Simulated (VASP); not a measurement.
# Si2Ge (P3m1) in VASP: single point with PBEsol

Aim: the single point of Si2Ge with PBEsol.

Program: VASP 6.6.1. These are calculated values, not measurements. Logs are shortened: lines on timing, memory, paths and dates and some standing lists are left out, and cuts for length are marked.

## 1. The cell of the first run

It takes space group P3m1 (No. 156, trigonal). Conventional cell: a = 4.013 Å, b = 4.013 Å, c = 9.340 Å, α = 90.00°, β = 90.00°, γ = 120.00°. Si (site symmetry 3m) has 1 Si at 2.27 Å and 3 Ge at 2.46 Å within 3.0 Å. Si (site symmetry 3m) has 4 Si at 2.27 to 2.44 Å within 3.0 Å. Si (site symmetry 3m) has 4 Si at 2.27 to 2.44 Å within 3.0 Å. Si (site symmetry 3m) has 1 Si at 2.27 Å and 3 Ge at 2.44 Å within 3.0 Å. Ge (site symmetry 3m) has 3 Si at 2.44 Å and 1 Ge at 2.46 Å within 3.2 Å. Ge (site symmetry 3m) has 3 Si at 2.46 Å and 1 Ge at 2.46 Å within 3.2 Å.

## 2. Single point, PBEsol

The input, INCAR:

```
  PREC = Accurate
  ENCUT = 410
  EDIFF = 1E-6
  ISMEAR = -1
  SIGMA = 0.05
  LREAL = False
  LASPH = True
  NELM = 120
  ALGO = Normal
  ISIF = 2
  LWAVE = False
  LCHARG = False
  GGA = PS
  NBANDS = 31
  GGA_COMPAT = False
```

The input, KPOINTS:

```
regular mesh
0
Gamma
  6 6 3
```

The input, POSCAR:

```
Si2Ge
1.0
    2.8377960000     -2.8377960000      0.0000000000
    0.0000000000      2.8377960000     -2.8377960000
    5.3923220000      5.3923220000      5.3923220000
Si Ge
4 2
Direct
    0.0000000000      0.0000000000      0.0000000000
    0.0000000000      0.0000000000      0.2434330000
    0.3333330000      0.6666670000      0.3245780000
    0.3333330000      0.6666670000      0.5680110000
    0.6666670000      0.3333330000      0.6491560000
    0.6666670000      0.3333330000      0.9122890000
```

Potentials or basis: VASP PAW PBE potentials, release 64 (Si, Ge_d).

The run is started by

```sh
cat potpaw_PBE.64/Si/POTCAR potpaw_PBE.64/Ge_d/POTCAR > POTCAR
mpirun -np 1 vasp_std > vasp.out
```

OUTCAR:

```text
PREC = Accurate
   ENCUT = 410
   EDIFF = 1E-6
   ISMEAR = -1
   LREAL = False
   LASPH = True
   NELM = 120
   ISIF = 2
   GGA = PS

 ion  position               nearest neighbor table
   1  0.000  0.000  0.000-   2 2.27   6 2.46   6 2.46   6 2.46
   2  0.000  0.000  0.243-   1 2.27   3 2.44   3 2.44   3 2.44
   3  0.333  0.667  0.325-   4 2.27   2 2.44   2 2.44   2 2.44
   4  0.333  0.667  0.568-   3 2.27   5 2.44   5 2.44   5 2.44
   5  0.667  0.333  0.649-   4 2.44   4 2.44   4 2.44   6 2.46
   6  0.667  0.333  0.912-   1 2.46   5 2.46   1 2.46   1 2.46

  LATTYP: Found a hexagonal cell.
 ALAT       =     4.0132495904
 C/A-ratio  =     2.3272351904

  Lattice vectors:

 A1 = (   2.8377960000,  -2.8377960000,   0.0000000000)
 A2 = (   0.0000000000,   2.8377960000,  -2.8377960000)
 A3 = (   5.3923220000,   5.3923220000,   5.3923220000)

Analysis of symmetry for initial positions (statically):
=====================================================================
 Subroutine PRICEL returns:
 Original cell was already a primitive cell.

 Routine SETGRP: Setting up the symmetry group for a
 hexagonal supercell.

 Subroutine GETGRP returns: Found  6 space group operations
 (whereof  6 operations were pure point group operations)
 out of a pool of 24 trial point group operations.

The static configuration has the point symmetry C_3v.

Analysis of symmetry for dynamics (positions and initial velocities):
=====================================================================
 Subroutine PRICEL returns:
 Original cell was already a primitive cell.

 Routine SETGRP: Setting up the symmetry group for a
 hexagonal supercell.

 Subroutine GETGRP returns: Found  6 space group operations
 (whereof  6 operations were pure point group operations)
 out of a pool of 24 trial point group operations.

The dynamic configuration has the point symmetry C_3v.

 Subroutine INISYM returns: Found  6 space group operations
 (whereof  6 operations are pure point group operations),
 and found     1 'primitive' translations

----------------------------------------------------------------------------------------

                                     Primitive cell

  volume of cell :     130.2745

  direct lattice vectors                    reciprocal lattice vectors
     2.837796000 -2.837796000  0.000000000     0.234924098 -0.117462049 -0.117462049
     0.000000000  2.837796000 -2.837796000     0.117462049  0.117462049 -0.234924098
     5.392322000  5.392322000  5.392322000     0.061816289  0.061816289  0.061816289

  length of vectors
     4.013249590  4.013249590  9.339775675     0.287722085  0.287722085  0.107068953

  position of ions in fractional coordinates (direct lattice)
     0.000000000  0.000000000  0.000000000
     0.000000000  0.000000000  0.243433000
     0.333333000  0.666667000  0.324578000
     0.333333000  0.666667000  0.568011000
     0.666667000  0.333333000  0.649156000
     0.666667000  0.333333000  0.912289000

  ion indices of the primitive-cell ions
   primitive index   ion index
                 1           1
                 2           2
                 3           3
                 4           4
                 5           5
                 6           6

----------------------------------------------------------------------------------------

 KPOINTS: regular mesh

Automatic generation of k-mesh.
 Grid dimensions read from file:
 generate k-points for:    6    6    3

 Generating k-lattice:

  Cartesian coordinates                     Fractional coordinates (reciprocal lattice)
     0.039154016 -0.019577008 -0.019577008     0.166666667  0.000000000  0.000000000
     0.019577008  0.019577008 -0.039154016     0.000000000  0.166666667  0.000000000
     0.020605430  0.020605430  0.020605430     0.000000000  0.000000000  0.333333333

  Length of vectors
     0.047953681  0.047953681  0.035689651

  Shift w.r.t. Gamma in fractional coordinates (k-lattice)
     0.000000000  0.000000000  0.000000000

 Subroutine IBZKPT returns following result:
 ===========================================

 Found     17 irreducible k-points:

 Following reciprocal coordinates:
            Coordinates               Weight
  0.000000  0.000000  0.000000      1.000000
  0.166667  0.000000  0.000000      6.000000
  0.333333  0.000000  0.000000      6.000000
  0.500000  0.000000  0.000000      3.000000
  0.166667  0.166667  0.000000      6.000000
  0.333333  0.166667 -0.000000     12.000000
[... 9 lines left out ...]
 -0.166667  0.500000  0.333333     12.000000
  0.333333  0.333333  0.333333      4.000000
   k-points           NKPTS =     17   k-points in BZ     NKDIM =     17   number of bands    NBANDS=     31
   number of dos      NEDOS =    301   number of ions     NIONS =      6
   total plane-waves  NPLWV =  50176
   dimension x,y,z NGX =    28 NGY =   28 NGZ =   64
   dimension x,y,z NGXF=    56 NGYF=   56 NGZF=  128
   ions per type =               4   2
   NGX,Y,Z   is equivalent  to a cutoff of  11.60, 11.60, 11.39 a.u.
   NGXF,Y,Z  is equivalent  to a cutoff of  23.20, 23.20, 22.78 a.u.
 SYSTEM =  unknown system
   PREC   = accura    normal or accurate (medium, high low for compatibility)
   ISTART =      0    job   : 0-new  1-cont  2-samecut
   ICHARG =      2    charge: 1-file 2-atom 10-const
   ISPIN  =      1    spin polarized calculation?
   LNONCOLLINEAR =      F non collinear calculations
   LSORBIT =      F    spin-orbit coupling
   LASPH  =      T    aspherical Exc in radial PAW
   ENCUT  =  410.0 eV  30.13 Ry    5.49 a.u.   6.63  6.63 15.42*2*pi/ulx,y,z
   NELM   =    120;   NELMIN=  2; NELMDL= -5     # of ELM steps
   EDIFF  = 0.1E-05   stopping-criterion for ELM
   LREAL  =      F    real-space projection
[... 7 lines left out ...]
   TEBEG  =    0.0;   TEEND  =   0.0 temperature during run
   PSTRESS=    0.0 pullay stress
   NELECT =      44.0000    total number of electrons
   NUPDOWN=      -1.0000    fix difference up-down
   EMIN   =  10.00;   EMAX   =-10.00  energy-range for DOS
   EFERMI =   0.00;   METHOD = LEGACY
   ISMEAR =    -1;   SIGMA  =   0.05  broadening in eV -4-tet -1-fermi 0-gaus
   EFERMI_NEDOS =   21; number of points for ismear=-14 and -15
   IALGO  =     38    algorithm
   IMIX   =      4    mixing-type and parameters
     AMIX     =   0.40;   BMIX     =  1.00
     AMIX_MAG =   1.60;   BMIX_MAG =  1.00
  volume/ion in A,a.u.               =      21.71       146.52
  Fermi-wavevector in a.u.,A,eV,Ry     =   1.140090  2.154458 17.684933  1.299806
  Thomas-Fermi vector in A             =   2.276793
   LORBIT       =      0    0 simple, 1 ext, 2 COOP (PROOUT), +10 PAW based schemes
   GGA     = PS    functional components
   LHFCALC =     F    Hartree Fock is set to
   AEXX    =    0.0000 exact exchange contribution
   IVDW    =     0    specifies the selected vdW correction
   LEPSILON=     F    determine dielectric tensor
   LRPA    =     F    only Hartree local field effects (RPA)
 non-spin polarized calculation
  energy-cutoff  :      410.00
  volume of cell :      130.27
 maximum number of plane-waves:      2485
 NGX is ok and might be reduce to    28
   NGX = 13   NGY = 13   NGZ = 31

 number of electron      43.9999996 magnetization

 Free energy of the ion-electron system (eV)
  ---------------------------------------------------
  ext. energy  EPLUGINS =         0.00000000
  ---------------------------------------------------
  free energy    TOTEN  =       -32.56085863 eV

  energy without entropy =      -32.56049956  energy(sigma->0) =      -32.56067909

 E-fermi :   5.2870     XC(G=0):  -9.6036

 val. band max:        5.0729875206   @ k =   0.0000   0.0000   0.0000
 cond. band min:       5.5411545035   @ k =   0.0000   0.0000   0.3333
 fundamental gap:      0.4681669829
 Fermi energy:         5.2869775904

 k-point     1 :       0.0000    0.0000    0.0000
  band No.  band energies     occupation
      1     -19.2880      2.00000
      2     -19.2126      2.00000
      3     -19.2126      2.00000
      4     -19.1908      2.00000
      5     -19.1908      2.00000
      6     -19.0991      2.00000
[... 23 lines left out ...]
     30       8.3409      0.00000
     31       8.6866      0.00000

 k-point     2 :       0.1667    0.0000    0.0000
  band No.  band energies     occupation
      1     -19.2872      2.00000
      2     -19.2134      2.00000
      3     -19.2124      2.00000
      4     -19.1910      2.00000
      5     -19.1893      2.00000
      6     -19.0994      2.00000
[... 23 lines left out ...]
     30       8.9543      0.00000
     31       9.1305      0.00000

 k-point     3 :       0.3333    0.0000    0.0000
  band No.  band energies     occupation
      1     -19.2853      2.00000
      2     -19.2151      2.00000
      3     -19.2121      2.00000
      4     -19.1915      2.00000
      5     -19.1861      2.00000
      6     -19.1003      2.00000
[... 23 lines left out ...]
     30      10.0015      0.00000
     31      10.7414      0.00000

 k-point     4 :       0.5000    0.0000    0.0000
  band No.  band energies     occupation
      1     -19.2845      2.00000
      2     -19.2160      2.00000
      3     -19.2121      2.00000
      4     -19.1917      2.00000
      5     -19.1845      2.00000
      6     -19.1008      2.00000
[... 397 lines left out ...]
     30       9.9049      0.00000
     31      10.7292      0.00000

 k-point    16 :      -0.1667    0.5000    0.3333
  band No.  band energies     occupation
      1     -19.2844      2.00000
      2     -19.2154      2.00000
      3     -19.2126      2.00000
      4     -19.1907      2.00000
      5     -19.1857      2.00000
      6     -19.0998      2.00000
[... 23 lines left out ...]
     30      10.4378      0.00000
     31      10.6830      0.00000

 k-point    17 :       0.3333    0.3333    0.3333
  band No.  band energies     occupation
      1     -19.2839      2.00000
      2     -19.2151      2.00000
      3     -19.2133      2.00000
      4     -19.1890      2.00000
      5     -19.1867      2.00000
      6     -19.0988      2.00000
[... 23 lines left out ...]
     30      10.5022      0.00000
     31      10.5086      0.00000

------------------------ aborting loop because EDIFF is reached ----------------------------------------

  FORCE on cell =-STRESS in cart. coord.  units (eV):
  Direction    XX          YY          ZZ          XY          YZ          ZX
  --------------------------------------------------------------------------------------
  -------------------------------------------------------------------------------------
  Total       -2.2831720     -2.2831720     -2.2831720      2.5769396      2.5769396      2.5769396
  in kB      -28.0795272    -28.0795272    -28.0795272     31.6924206     31.6924206     31.6924206
  external PRESSURE =     -28.0795272 kB  Pullay stress =       0.0000000 kB

 VOLUME and BASIS-vectors are now :
 -----------------------------------------------------------------------------
  energy-cutoff  :      410.00
  volume of cell :      130.27
      direct lattice vectors                 reciprocal lattice vectors
     2.837796000 -2.837796000  0.000000000     0.234924098 -0.117462049 -0.117462049
     0.000000000  2.837796000 -2.837796000     0.117462049  0.117462049 -0.234924098
     5.392322000  5.392322000  5.392322000     0.061816289  0.061816289  0.061816289

 POSITION                                       TOTAL-FORCE (eV/Angst)
 -----------------------------------------------------------------------------------
      0.00000      0.00000      0.00000        -0.614553     -0.614553     -0.614553
      1.31267      1.31267      1.31267         0.506691      0.506691      0.506691
      2.69616      2.69616     -0.14164        -0.529757     -0.529757     -0.529757
      4.00883      4.00883      1.17103         0.411427      0.411427      0.411427
      5.39232      2.55452      2.55453         0.037122      0.037122      0.037122
      6.81122      3.97342      3.97342         0.189069      0.189069      0.189069
 -----------------------------------------------------------------------------------
    total drift:                               -0.001168      0.002210     -0.001169

  FREE ENERGIE OF THE ION-ELECTRON SYSTEM (eV)
  ---------------------------------------------------
  free  energy   TOTEN  =       -32.5608586263 eV

  energy  without entropy=      -32.5604995620  energy(sigma->0) =      -32.56067909
```

Wall time 41 s (1 thread of Intel Xeon 8481C, shared host); peak memory 0.22 GiB.

What came out:

| Property | Result |
| --- | --- |
| Free energy | -32.5609 eV |
| Pressure | -2.8 GPa |
| Largest force | 1.064 eV/Å |
| Band gap on the k mesh | 0.47 eV (least direct gap 0.67 eV) |

Forces on the atoms (eV/Å):
```
Si  -0.615 -0.615 -0.615
Si   0.507  0.507  0.507
Si  -0.530 -0.530 -0.530
Si   0.411  0.411  0.411
Ge   0.037  0.037  0.037
Ge   0.189  0.189  0.189
```

Caveat: the PAW data sets were made with another functional, which shifts forces and pressure a little.
